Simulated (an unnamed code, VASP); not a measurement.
## Ba2SeS in VASP and in the unnamed code

The input POSCAR:

```
Ba2SeS
1.0
    2.3098706321      1.3336044313      7.5494506747
   -2.3098706321      1.3336044313      7.5494506747
    0.0000000000     -2.6672088625      7.5494506747
S Se Ba
1 1 2
Direct
    1.0000000000      0.0000000000      0.0000000000
    0.5000000000      0.5000000000      0.5000000000
    0.2526674855      0.2526674855      0.2526674855
    0.7473325145      0.7473325145      0.7473325145
```

File INCAR.step1:

```
SYSTEM = Ba2SeS
ALGO = Normal ; EDIFF = 1E-4
ENCUT = 520 ; GGA = PE
ISMEAR = 0 ; LASPH = .TRUE.
LCHARG = .FALSE. ; LREAL = .FALSE.
LWAVE = .TRUE. ; NBANDS = 24
NELM = 60 ; PREC = Accurate
SIGMA = 0.01
```

File INCAR.step2:

```
SYSTEM = Ba2SeS
ALGO = Normal ; EDIFF = 1E-6
ENCUT = 520 ; ISIF = 2
ISMEAR = 0 ; ISTART = 1
LASPH = .TRUE. ; LCHARG = .FALSE.
LMIXTAU = .TRUE. ; LREAL = .FALSE.
LWAVE = .FALSE. ; METAGGA = R2SCAN
NBANDS = 24 ; NELM = 60
PREC = Accurate ; SIGMA = 0.01
```

File KPOINTS:

```
k-points
0
G
  6 6 6
  0 0 0
```

Input for the unnamed code:

```yaml
crystal:
  lattice:
    - [2.3098706321, 1.3336044313, 7.5494506747]
    - [-2.3098706321, 1.3336044313, 7.5494506747]
    - [0.0, -2.6672088625, 7.5494506747]
  atoms:
    - { symbol: S, position: [1.0, 0.0, 0.0] }
    - { symbol: Se, position: [0.5, 0.5, 0.5] }
    - { symbol: Ba, position: [0.2526674855, 0.2526674855, 0.2526674855] }
    - { symbol: Ba, position: [0.7473325145, 0.7473325145, 0.7473325145] }
kpoints:
  mp_grid: { grid: [6, 6, 6] }
hamiltonian:
  xc: r2scan
scf:
  occupations: { method: fixed }
  n_extra_bands: 5
output:
  forces: true
  stress: true
  eigenvalues: true
```

Alike in both runs: task single point; functional r2SCAN; k mesh 6 × 6 × 6; no spin polarisation.

|  | VASP | unnamed code |
| --- | --- | --- |
| version | VASP 6.6.1 | unnamed code |
| potentials or method | VASP PAW PBE potentials, release 64 (S, Se, Ba_sv) | plane waves, PAW |
| plane-wave cutoff (eV) | 520 | 500 |
| occupations | gaussian, width 0.01 eV | fixed |
| valence electrons in the cell | 32 | 42 |

VASP gave:

| Item | Value |
| --- | --- |
| gap on the k mesh at the Fermi level (eV) | 2.35 |
| pressure (GPa) | 0.5 |

**Question.** What did the unnamed code give for the same quantities?

**Answer.** gap on the k mesh at the Fermi level (eV): 2.43; pressure (GPa): 0.0.

VASP's potentials were made for PBE, not for r2SCAN. VASP's potentials hold 32 valence electrons a cell and the unnamed code's 42, so a difference there can come from the potentials and not from the codes.

Neither program's run includes spin-orbit coupling.

Cost of the runs:

|  | VASP | unnamed code |
| --- | --- | --- |
| wall time | not given | 7.3 s |
| run on | 1 core | 2 threads |
| processor | Intel Xeon 6975P-C (Granite Rapids) | Arm Neoverse V2 |
| launch command | `mpirun -np 1 vasp_std > vasp.out` | `dft run input.yaml --threads 2 --pin off --max-ram 2764MiB --backend cpu --events-out ev --progress --plain --runs-dir out` |

Each time is that of a single run on a host shared with other jobs, which can slow it. A run may also have computed things that aren't shown. The unnamed code was a development build. These times show the scale of the cost.
